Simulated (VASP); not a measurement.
# ZrSnSe3 (Pm-3m) in VASP: single point with PBE

Aim: the single point of ZrSnSe3 with PBE.

Everything below comes from runs of VASP 6.6.1. Logs are shortened: lines on timing, memory, paths and dates and some standing lists are left out, and cuts for length are marked.

### Step 1. The cell of the first run

The structure is cubic, space group Pm-3m (No. 221). The conventional cell has a = 5.226 Å, b = 5.226 Å, c = 5.226 Å, α = 90.00°, β = 90.00°, γ = 90.00°. Zr (site symmetry m-3m) has 6 Se at 2.61 Å within 3.4 Å. Sn (site symmetry m-3m) has 12 Se at 3.70 Å and 8 Zr at 4.53 Å within 4.9 Å. Se (site symmetry 4/mmm) has 2 Zr at 2.61 Å within 3.4 Å.

The cell was generated, and may not be a known phase.

### Step 2. Single point, PBE, collinear spin

Input file INCAR:

```
SYSTEM = ZrSnSe3
PREC = Accurate
ENCUT = 500
EDIFF = 1E-6
ISMEAR = 0
SIGMA = 0.1
LREAL = .False.
LASPH = .True.
NELM = 200
ALGO = Normal
ISIF = 2
LWAVE = .False.
LCHARG = .False.
ISPIN = 2
MAGMOM = 1 0 0 0 0
LORBIT = 11
LMAXMIX = 4
GGA = PE
NBANDS = 34
GGA_COMPAT = .False.
```

Input file KPOINTS:

```
Automatic mesh
0
Gamma
  4 4 4
  0 0 0
```

Input file POSCAR:

```
ZrSnSe3
1.0
    5.2263070158      0.0000000000      0.0000000000
    0.0000000000      5.2263070158      0.0000000000
    0.0000000000      0.0000000000      5.2263070158
Zr Sn Se
1 1 3
Direct
    0.0000000000      0.0000000000      0.0000000000
    0.5000000000      0.5000000000      0.5000000000
    0.5000000000      0.0000000000      0.0000000000
    0.0000000000      0.5000000000      0.0000000000
    0.0000000000      0.0000000000      0.5000000000
```

Potentials or basis: VASP PAW PBE potentials, release 64 (Zr_sv, Sn_d, Se).

Command:

```
> cat potpaw_PBE.64/Zr_sv/POTCAR potpaw_PBE.64/Sn_d/POTCAR potpaw_PBE.64/Se/POTCAR > POTCAR
> mpirun -np 1 vasp_std > vasp.out
```

OUTCAR:

```text
SYSTEM = ZrSnSe3
   PREC = Accurate
   ENCUT = 500
   EDIFF = 1E-6
   ISMEAR = 0
   LREAL = .False.
   LASPH = .True.
   NELM = 200
   ISIF = 2
   ISPIN = 2
   LORBIT = 11
   GGA = PE

 ion  position               nearest neighbor table
   1  0.000  0.000  0.000-   3 2.61   4 2.61   5 2.61   5 2.61   4 2.61   3 2.61
   2  0.500  0.500  0.500-
   3  0.500  0.000  0.000-   1 2.61   1 2.61
   4  0.000  0.500  0.000-   1 2.61   1 2.61
   5  0.000  0.000  0.500-   1 2.61   1 2.61

  LATTYP: Found a simple cubic cell.
 ALAT       =     5.2263070158

  Lattice vectors:

 A1 = (   5.2263070158,   0.0000000000,   0.0000000000)
 A2 = (   0.0000000000,   5.2263070158,   0.0000000000)
 A3 = (   0.0000000000,   0.0000000000,   5.2263070158)

Analysis of symmetry for initial positions (statically):
=====================================================================
 Subroutine PRICEL returns:
 Original cell was already a primitive cell.

 Routine SETGRP: Setting up the symmetry group for a
 simple cubic supercell.

 Subroutine GETGRP returns: Found 48 space group operations
 (whereof 48 operations were pure point group operations)
 out of a pool of 48 trial point group operations.

The static configuration has the point symmetry O_h .

Analysis of symmetry for dynamics (positions and initial velocities):
=====================================================================
 Subroutine PRICEL returns:
 Original cell was already a primitive cell.

 Routine SETGRP: Setting up the symmetry group for a
 simple cubic supercell.

 Subroutine GETGRP returns: Found 48 space group operations
 (whereof 48 operations were pure point group operations)
 out of a pool of 48 trial point group operations.

The dynamic configuration has the point symmetry O_h .

Analysis of structural, dynamic, and magnetic symmetry:
=====================================================================
 Subroutine PRICEL returns:
 Original cell was already a primitive cell.

 Routine SETGRP: Setting up the symmetry group for a
 simple cubic supercell.

 Subroutine GETGRP returns: Found 48 space group operations
 (whereof 48 operations were pure point group operations)
 out of a pool of 48 trial point group operations.

The overall configuration has the point symmetry O_h .

 Subroutine INISYM returns: Found 48 space group operations
 (whereof 48 operations are pure point group operations),
 and found     1 'primitive' translations

----------------------------------------------------------------------------------------

                                     Primitive cell

  volume of cell :     142.7528

  direct lattice vectors                    reciprocal lattice vectors
     5.226307016  0.000000000  0.000000000     0.191339697  0.000000000  0.000000000
     0.000000000  5.226307016  0.000000000     0.000000000  0.191339697  0.000000000
     0.000000000  0.000000000  5.226307016     0.000000000  0.000000000  0.191339697

  length of vectors
     5.226307016  5.226307016  5.226307016     0.191339697  0.191339697  0.191339697

  position of ions in fractional coordinates (direct lattice)
     0.000000000  0.000000000  0.000000000
     0.500000000  0.500000000  0.500000000
     0.500000000  0.000000000  0.000000000
     0.000000000  0.500000000  0.000000000
     0.000000000  0.000000000  0.500000000

  ion indices of the primitive-cell ions
   primitive index   ion index
                 1           1
                 2           2
                 3           3
                 4           4
                 5           5

----------------------------------------------------------------------------------------

 KPOINTS: Automatic mesh

Automatic generation of k-mesh.
 Grid dimensions read from file:
 generate k-points for:    4    4    4

 Generating k-lattice:

  Cartesian coordinates                     Fractional coordinates (reciprocal lattice)
     0.047834924  0.000000000  0.000000000     0.250000000  0.000000000  0.000000000
     0.000000000  0.047834924  0.000000000     0.000000000  0.250000000  0.000000000
     0.000000000  0.000000000  0.047834924     0.000000000  0.000000000  0.250000000

  Length of vectors
     0.047834924  0.047834924  0.047834924

  Shift w.r.t. Gamma in fractional coordinates (k-lattice)
     0.000000000  0.000000000  0.000000000

 Subroutine IBZKPT returns following result:
 ===========================================

 Found     10 irreducible k-points:

 Following reciprocal coordinates:
            Coordinates               Weight
  0.000000  0.000000  0.000000      1.000000
  0.250000  0.000000  0.000000      6.000000
  0.500000  0.000000  0.000000      3.000000
  0.250000  0.250000  0.000000     12.000000
  0.500000  0.250000  0.000000     12.000000
  0.500000  0.500000  0.000000      3.000000
  0.250000  0.250000  0.250000      8.000000
  0.500000  0.250000  0.250000     12.000000
  0.500000  0.500000  0.250000      6.000000
  0.500000  0.500000  0.500000      1.000000
   k-points           NKPTS =     10   k-points in BZ     NKDIM =     10   number of bands    NBANDS=     34
   number of dos      NEDOS =    301   number of ions     NIONS =      5
   total plane-waves  NPLWV =  64000
   dimension x,y,z NGX =    40 NGY =   40 NGZ =   40
   dimension x,y,z NGXF=    80 NGYF=   80 NGZF=   80
   ions per type =               1   1   3
   NGX,Y,Z   is equivalent  to a cutoff of  12.72, 12.72, 12.72 a.u.
   NGXF,Y,Z  is equivalent  to a cutoff of  25.45, 25.45, 25.45 a.u.
 SYSTEM =  ZrSnSe3
   PREC   = accura    normal or accurate (medium, high low for compatibility)
   ISTART =      0    job   : 0-new  1-cont  2-samecut
   ICHARG =      2    charge: 1-file 2-atom 10-const
   ISPIN  =      2    spin polarized calculation?
   LNONCOLLINEAR =      F non collinear calculations
   LSORBIT =      F    spin-orbit coupling
   LASPH  =      T    aspherical Exc in radial PAW
   ENCUT  =  500.0 eV  36.75 Ry    6.06 a.u.   9.53  9.53  9.53*2*pi/ulx,y,z
   NELM   =    200;   NELMIN=  2; NELMDL= -5     # of ELM steps
   EDIFF  = 0.1E-05   stopping-criterion for ELM
   LREAL  =      F    real-space projection
   EDIFFG = 0.1E-04   stopping-criterion for IOM
   NSW    =      0    number of steps for IOM
   IBRION =     -1    ionic relax: 0-MD 1-quasi-New 2-CG
   NFREE  =      0    steps in history (QN), initial steepest desc. (CG)
   ISIF   =      2    stress and relaxation
   ISYM   =      2    0-nonsym 1-usesym 2-fastsym
   POTIM  = 0.5000    time-step for ionic-motion
   TEBEG  =    0.0;   TEEND  =   0.0 temperature during run
   PSTRESS=    0.0 pullay stress
   NELECT =      44.0000    total number of electrons
   NUPDOWN=      -1.0000    fix difference up-down
   EMIN   =  10.00;   EMAX   =-10.00  energy-range for DOS
   EFERMI =   0.00;   METHOD = LEGACY
   ISMEAR =     0;   SIGMA  =   0.10  broadening in eV -4-tet -1-fermi 0-gaus
   EFERMI_NEDOS =   21; number of points for ismear=-14 and -15
   IALGO  =     38    algorithm
   IMIX   =      4    mixing-type and parameters
     AMIX     =   0.40;   BMIX     =  1.00
     AMIX_MAG =   1.60;   BMIX_MAG =  1.00
  volume/ion in A,a.u.               =      28.55       192.67
  Fermi-wavevector in a.u.,A,eV,Ry     =   1.105853  2.089759 16.638718  1.222911
  Thomas-Fermi vector in A             =   2.242346
   LORBIT       =     11    0 simple, 1 ext, 2 COOP (PROOUT), +10 PAW based schemes
   GGA     = PE    functional components
   LHFCALC =     F    Hartree Fock is set to
   AEXX    =    0.0000 exact exchange contribution
   IVDW    =     0    specifies the selected vdW correction
   LEPSILON=     F    determine dielectric tensor
   LRPA    =     F    only Hartree local field effects (RPA)
 spin polarized calculation
 Gauss-broadening in eV      SIGMA  =   0.10
  energy-cutoff  :      500.00
  volume of cell :      142.75
 maximum number of plane-waves:      3695
 NGX is ok and might be reduce to    40

 number of electron      43.9999988 magnetization       0.0018297

 number of electron      43.9999988 magnetization      -0.0008985

 Free energy of the ion-electron system (eV)
  ---------------------------------------------------
  ext. energy  EPLUGINS =         0.00000000
  ---------------------------------------------------
  free energy    TOTEN  =       -25.75615809 eV

  energy without entropy =      -25.73578593  energy(sigma->0) =      -25.74597201

 E-fermi :   4.3793     XC(G=0):  -9.2272

 val. band max:        4.3643115634   @ k =   0.5000   0.5000   0.5000
 cond. band min:       4.4058085873   @ k =   0.5000   0.0000   0.0000
 fundamental gap:      0.0414970239
 Fermi energy:         4.3792760412

 spin component 1

 k-point     1 :       0.0000    0.0000    0.0000
  band No.  band energies     occupation
      1     -45.3974      1.00000
      2     -23.4516      1.00000
      3     -23.4516      1.00000
      4     -23.4516      1.00000
      5     -18.4427      1.00000
      6     -18.4427      1.00000
[... 359 lines left out ...]
     33      11.8934      0.00000
     34      11.8935      0.00000
 Fermi energy:         4.3792760412

 spin component 2

 k-point     1 :       0.0000    0.0000    0.0000
  band No.  band energies     occupation
      1     -45.3974      1.00000
      2     -23.4517      1.00000
      3     -23.4517      1.00000
      4     -23.4517      1.00000
      5     -18.4427      1.00000
      6     -18.4427      1.00000
[... 359 lines left out ...]
     33      11.8935      0.00000
     34      11.8958      0.00000

------------------------ aborting loop because EDIFF is reached ----------------------------------------

  FORCE on cell =-STRESS in cart. coord.  units (eV):
  Direction    XX          YY          ZZ          XY          YZ          ZX
  --------------------------------------------------------------------------------------
  -------------------------------------------------------------------------------------
  Total       -0.1143456     -0.1143456     -0.1143456     -0.0000000      0.0000000      0.0000000
  in kB       -1.2833505     -1.2833505     -1.2833505     -0.0000000      0.0000000      0.0000000
  external PRESSURE =      -1.2833505 kB  Pullay stress =       0.0000000 kB

 VOLUME and BASIS-vectors are now :
 -----------------------------------------------------------------------------
  energy-cutoff  :      500.00
  volume of cell :      142.75
      direct lattice vectors                 reciprocal lattice vectors
     5.226307016  0.000000000  0.000000000     0.191339697  0.000000000  0.000000000
     0.000000000  5.226307016  0.000000000     0.000000000  0.191339697  0.000000000
     0.000000000  0.000000000  5.226307016     0.000000000  0.000000000  0.191339697

 POSITION                                       TOTAL-FORCE (eV/Angst)
 -----------------------------------------------------------------------------------
      0.00000      0.00000      0.00000         0.000000      0.000000      0.000000
      2.61315      2.61315      2.61315         0.000000      0.000000      0.000000
      2.61315      0.00000      0.00000         0.000000      0.000000      0.000000
      0.00000      2.61315      0.00000         0.000000      0.000000      0.000000
      0.00000      0.00000      2.61315         0.000000      0.000000      0.000000
 -----------------------------------------------------------------------------------
    total drift:                               -0.000000      0.000000     -0.000000

  FREE ENERGIE OF THE ION-ELECTRON SYSTEM (eV)
  ---------------------------------------------------
  free  energy   TOTEN  =       -25.7561580891 eV

  energy  without entropy=      -25.7357859263  energy(sigma->0) =      -25.74597201

 total charge

# of ion       s       p       d       tot
------------------------------------------
    1        2.173   6.014   1.498   9.685
    2        1.423   0.415   9.947  11.785
    3        1.459   2.399   0.018   3.876
    4        1.459   2.399   0.018   3.876
    5        1.459   2.399   0.018   3.876
--------------------------------------------------
tot          7.975  13.624  11.498  33.097

 magnetization (x)

# of ion       s       p       d       tot
------------------------------------------
    1        0.000  -0.000  -0.000   0.000
    2        0.000   0.000   0.000   0.000
    3        0.000  -0.000   0.000  -0.000
    4        0.000  -0.000   0.000  -0.000
    5        0.000  -0.000   0.000  -0.000
--------------------------------------------------
tot          0.000  -0.000  -0.000  -0.000
```

Wall time 2.8 min (1 thread of Intel Xeon (Emerald Rapids), shared host); peak memory 0.32 GiB.

What came out:

| Quantity | Value |
| --- | --- |
| Free energy | -25.7562 eV |
| Pressure | -0.1 GPa |
| Band gap on the k mesh | 0.04 eV (least direct gap 0.24 eV) |
| Net moment | 0.00 μB per cell |
| Valence electrons inside the program's atomic spheres | Zr 9.69; Sn 11.79; Se 3.88 |

Caveat: semilocal functionals underestimate gaps, and a narrow one can read as zero; spin-orbit coupling is left out, which moves the levels of the heavy elements.
